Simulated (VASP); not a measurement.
# ErO (F-43m) in VASP: further runs, part 2 of 2

VASP 6.6.1.

### 6 Relaxation of cell and atoms, PBE

INCAR

```
PREC = Accurate ; ENCUT = 600
EDIFF = 1E-7 ; ISMEAR = 0
SIGMA = 0.1 ; LREAL = F
LASPH = T ; NELM = 200
ALGO = Normal ; ISIF = 3
LWAVE = F ; LCHARG = F
GGA = PE ; IBRION = 2
NSW = 100 ; EDIFFG = -0.01
GGA_COMPAT = F ; NELMIN = 4
LMAXMIX = 6
```

KPOINTS

```
regular mesh
0
Gamma
  18 18 18
```

POSCAR

```
ErO
1.0
    0.0000000000      2.5984465224      2.5984465224
    2.5984465224      0.0000000000      2.5984465224
    2.5984465224      2.5984465224      0.0000000000
Er O
1 1
Direct
    0.2500000000      0.2500000000      0.2500000000
    0.0000000000      0.0000000000      0.0000000000
```

Potentials or basis: VASP PAW PBE potentials, release 64 (Er_3, O), 4f in core.

Launch:

```console
$ cat potpaw_PBE.64/Er_3/POTCAR potpaw_PBE.64/O/POTCAR > POTCAR
$ mpirun -np 1 vasp_std > vasp.out
```

OUTCAR:

```text
PREC = Accurate
   ENCUT = 600
   EDIFF = 1E-7
   ISMEAR = 0
   LREAL = F
   LASPH = T
   NELM = 200
   ISIF = 3
   GGA = PE
   IBRION = 2
   NSW = 100
   EDIFFG = -0.01
   NELMIN = 4

 ion  position               nearest neighbor table
   1  0.250  0.250  0.250-   2 2.25   2 2.25   2 2.25   2 2.25
   2  0.000  0.000  0.000-   1 2.25   1 2.25   1 2.25   1 2.25

  LATTYP: Found a face centered cubic cell.
 ALAT       =     5.1968930448

  Lattice vectors:

 A1 = (   0.0000000000,   2.5984465224,   2.5984465224)
 A2 = (   2.5984465224,   0.0000000000,   2.5984465224)
 A3 = (   2.5984465224,   2.5984465224,   0.0000000000)

Analysis of symmetry for initial positions (statically):
=====================================================================
 Subroutine PRICEL returns:
 Original cell was already a primitive cell.

 Routine SETGRP: Setting up the symmetry group for a
 face centered cubic supercell.

 Subroutine GETGRP returns: Found 24 space group operations
 (whereof 24 operations were pure point group operations)
 out of a pool of 48 trial point group operations.

The static configuration has the point symmetry T_d .

Analysis of symmetry for dynamics (positions and initial velocities):
=====================================================================
 Subroutine PRICEL returns:
 Original cell was already a primitive cell.

 Routine SETGRP: Setting up the symmetry group for a
 face centered cubic supercell.

 Subroutine GETGRP returns: Found 24 space group operations
 (whereof 24 operations were pure point group operations)
 out of a pool of 48 trial point group operations.

The dynamic configuration has the point symmetry T_d .

 Subroutine INISYM returns: Found 24 space group operations
[... 126 lines left out ...]
   LEPSILON=     F    determine dielectric tensor
   LRPA    =     F    only Hartree local field effects (RPA)
 conjugate gradient relaxation of ions
 non-spin polarized calculation
 Gauss-broadening in eV      SIGMA  =   0.10
  energy-cutoff  :      600.00
  volume of cell :       35.09
 maximum number of plane-waves:      1211
 NGX is ok and might be reduce to    30
   NGX = 15   NGY = 15   NGZ = 15

--------------------------------------- Ionic step        1  -------------------------------------------

 number of electron      15.0000001 magnetization

 Free energy of the ion-electron system (eV)
  ---------------------------------------------------
  ext. energy  EPLUGINS =         0.00000000
  ---------------------------------------------------
  free energy    TOTEN  =       -14.87077220 eV

  energy without entropy =      -14.86319671  energy(sigma->0) =      -14.86698446

------------------------ aborting loop because EDIFF is reached ----------------------------------------

  FORCE on cell =-STRESS in cart. coord.  units (eV):
  Direction    XX          YY          ZZ          XY          YZ          ZX
  --------------------------------------------------------------------------------------
  -------------------------------------------------------------------------------------
  Total        0.3442511      0.3442511      0.3442511      0.0000000     -0.0000000      0.0000000
  in kB       15.7186259     15.7186259     15.7186259      0.0000000     -0.0000000      0.0000000
  external PRESSURE =      15.7186259 kB  Pullay stress =       0.0000000 kB
[... 59 lines left out ...]
--------------------------------------- Ionic step        3  -------------------------------------------

 number of electron      15.0000002 magnetization

 Free energy of the ion-electron system (eV)
  ---------------------------------------------------
  ext. energy  EPLUGINS =         0.00000000
  ---------------------------------------------------
  free energy    TOTEN  =       -14.87314679 eV

  energy without entropy =      -14.86544288  energy(sigma->0) =      -14.86929484

 E-fermi :   4.4868     XC(G=0): -10.2378

 val. band max:        4.4847595357   @ k =  -0.3333   0.2778   0.1111
 cond. band min:       4.4899595647   @ k =  -0.4444   0.3333   0.1667
 fundamental gap:      0.0052000291
 Fermi energy:         4.4867750603

 k-point     1 :       0.0000    0.0000    0.0000
  band No.  band energies     occupation
      1     -20.5767      2.00000
      2     -20.5767      2.00000
      3     -20.5767      2.00000
      4     -15.5736      2.00000
      5      -1.6031      2.00000
      6      -1.6031      2.00000
      7      -1.6031      2.00000
      8       2.1995      2.00000
      9       7.6433      0.00000
     10       7.6433      0.00000
     11       9.7187      0.00000
[... 309 lines left out ...]
 k-point    24 :      -0.2222    0.0556    0.0000
  band No.  band energies     occupation
      1     -20.9633      2.00000
      2     -20.6279      2.00000
      3     -20.6054      2.00000
      4     -15.1696      2.00000
      5      -1.8805      2.00000
      6      -1.4055      2.00000
      7      -1.3598      2.00000
      8       4.0631      2.00000
      9       6.8533      0.00000
     10       7.2598      0.00000
     11       8.8362      0.00000

 [... further k-points ...]
[... 5 lines left out ...]
  --------------------------------------------------------------------------------------
  -------------------------------------------------------------------------------------
  Total       -0.0023412     -0.0023412     -0.0023412      0.0000000      0.0000000      0.0000000
  in kB       -0.1054293     -0.1054293     -0.1054293      0.0000000      0.0000000      0.0000000
  external PRESSURE =      -0.1054293 kB  Pullay stress =       0.0000000 kB
[... 17 lines left out ...]
  FREE ENERGIE OF THE ION-ELECTRON SYSTEM (eV)
  ---------------------------------------------------
  free  energy   TOTEN  =       -14.8731467935 eV

  energy  without entropy=      -14.8654428785  energy(sigma->0) =      -14.86929484

 reached required accuracy - stopping structural energy minimisation
```

OSZICAR:

```text
N       E                     dE             d eps       ncg     rms          rms(c)
DAV:   1     0.518207598738E+02    0.51821E+02   -0.73399E+03  6486   0.152E+03
DAV:   2    -0.128568084365E+02   -0.64678E+02   -0.60513E+02  7810   0.411E+02
DAV:   3    -0.168849970714E+02   -0.40282E+01   -0.39598E+01  6976   0.774E+01
DAV:   4    -0.169382604349E+02   -0.53263E-01   -0.52084E-01  6877   0.642E+00
[... 26 lines left out ...]
DAV:   4    -0.148731418717E+02    0.48641E-03   -0.15052E-03  6888   0.750E-01    0.972E-02
DAV:   5    -0.148731506657E+02   -0.87940E-05   -0.87112E-05  6277   0.902E-02    0.195E-02
DAV:   6    -0.148731471438E+02    0.35219E-05   -0.12319E-05  7066   0.496E-02    0.537E-03
DAV:   7    -0.148731468593E+02    0.28448E-06   -0.60216E-07  6788   0.125E-02    0.898E-04
DAV:   8    -0.148731467935E+02    0.65772E-07   -0.27878E-08  3327   0.199E-03
   3 F= -.14873147E+02 E0= -.14869295E+02  d E =-.237459E-02
```

CONTCAR:

```text
ErO
   1.00000000000000
    -0.0000000000000000    2.6104822770477800    2.6104822770477800
     2.6104822770477800   -0.0000000000000000    2.6104822770477800
     2.6104822770477800    2.6104822770477800    0.0000000000000000
  Er              O
     1     1
Direct
     0.2500000000000000    0.2500000000000000    0.2500000000000000
     0.0000000000000000    0.0000000000000000    0.0000000000000000

  0.00000000E+00  0.00000000E+00  0.00000000E+00
  0.00000000E+00  0.00000000E+00  0.00000000E+00
```

Run time: 1.9 min. Hardware: 1 thread of Intel Xeon 6975P-C (Granite Rapids), shared host; peak memory 0.26 GiB.

Results:

- Free energy: -14.8731 eV
- Relaxed volume: 17.79 Å³/atom
- Relaxed cell: a = 3.692 Å, b = 3.692 Å, c = 3.692 Å, α = 60.00°, β = 60.00°, γ = 60.00°
- Space group after relaxing (to 0.1 Å): F-43m (No. 216)
- Energy gained by relaxing: 1.2 meV/atom
- Ionic steps: 3
- Pressure after relaxing: 0.0 GPa
- Band gap on the k mesh: zero (an odd number of electrons rules out a gap without spin polarisation)

Step by step:
| step | energy change (eV) | largest force (eV/Å) | pressure (GPa) | volume (Å³) |
| --- | --- | --- | --- | --- |
| 1 | 0.0000 | 0.0000 | 1.57 | 35.09 |
| 2 | -0.0009 | 0.0000 | -1.19 | 35.97 |
| 3 | -0.0024 | 0.0000 | -0.01 | 35.58 |

Final structure:
```cif
data_structure
_symmetry_space_group_name_H-M 'P 1'
_symmetry_Int_Tables_number 1
_cell_length_a 3.6918
_cell_length_b 3.6918
_cell_length_c 3.6918
_cell_angle_alpha 60.000
_cell_angle_beta 60.000
_cell_angle_gamma 60.000
_cell_volume 35.58
loop_
_atom_site_label
_atom_site_type_symbol
_atom_site_fract_x
_atom_site_fract_y
_atom_site_fract_z
_atom_site_occupancy
Er1 Er 0.25000 0.25000 0.25000 1
O1 O 0.00000 0.00000 0.00000 1
```

Levels at points of the mesh, in eV from the Fermi level:
```
           k point  band 4  band 5  band 6  band 7  band 8  band 9  band 10  band 11
(0.00, 0.00, 0.00)  -20.06   -6.09   -6.09   -6.09   -2.29    3.16     3.16     5.23
(0.50, 0.00, 0.00)  -19.33   -6.04   -5.69   -5.69    0.67    2.97     2.97     3.16
(0.50, 0.50, 0.00)  -19.09   -6.85   -5.02   -5.02   -0.43    1.32     4.86     5.35
```

Caveat: spin-orbit coupling is left out, which moves the levels of the heavy elements; the 4f electrons are frozen in the core, so they carry no moment and show no levels; an odd number of electrons without spin polarisation forces a metal; a magnetic or distorted state may lie lower; the run has no spin polarisation. With open d or f shells a metallic result of PBE can be an artefact of self-interaction; +U or a hybrid may open a gap.

### 7 The runs side by side

```tsv
task	cell	k mesh	gap on the mesh (eV)	pressure (GPa)	relaxed volume (Å³/atom)
single point	a = 3.675 Å, angles 60.0°, 2 atoms	6 × 6 × 6	none	1.4	-
single point	a = 3.838 Å, angles 60.0°, 2 atoms	6 × 6 × 6	none	-10.5	-
relaxation of cell and atoms	relaxed from a = 3.838 Å, angles 60.0°, 2 atoms	6 × 6 × 6	none	-0.1	17.76
single point	a = 3.677 Å, angles 60.0°, 2 atoms	18 × 18 × 18	none	1.4	-
relaxation of cell and atoms	relaxed from a = 3.675 Å, angles 60.0°, 2 atoms	18 × 18 × 18	none	0.0	17.79
```

Alike in all rows: level PBE; potentials or basis VASP PAW PBE potentials, release 64 (Er_3, O), 4f in core; no spin polarisation; cutoff (eV) 600; smearing gaussian 0.1 eV.

Caveats: spin-orbit coupling is left out, which moves the levels of the heavy elements; the 4f electrons are frozen in the core, so they carry no moment and show no levels; an odd number of electrons without spin polarisation forces a metal; a magnetic or distorted state may lie lower; the run has no spin polarisation; the cell stands under tension (at least some runs).

Total energies depend on the potentials used, so only differences within one code and one set of settings carry meaning.
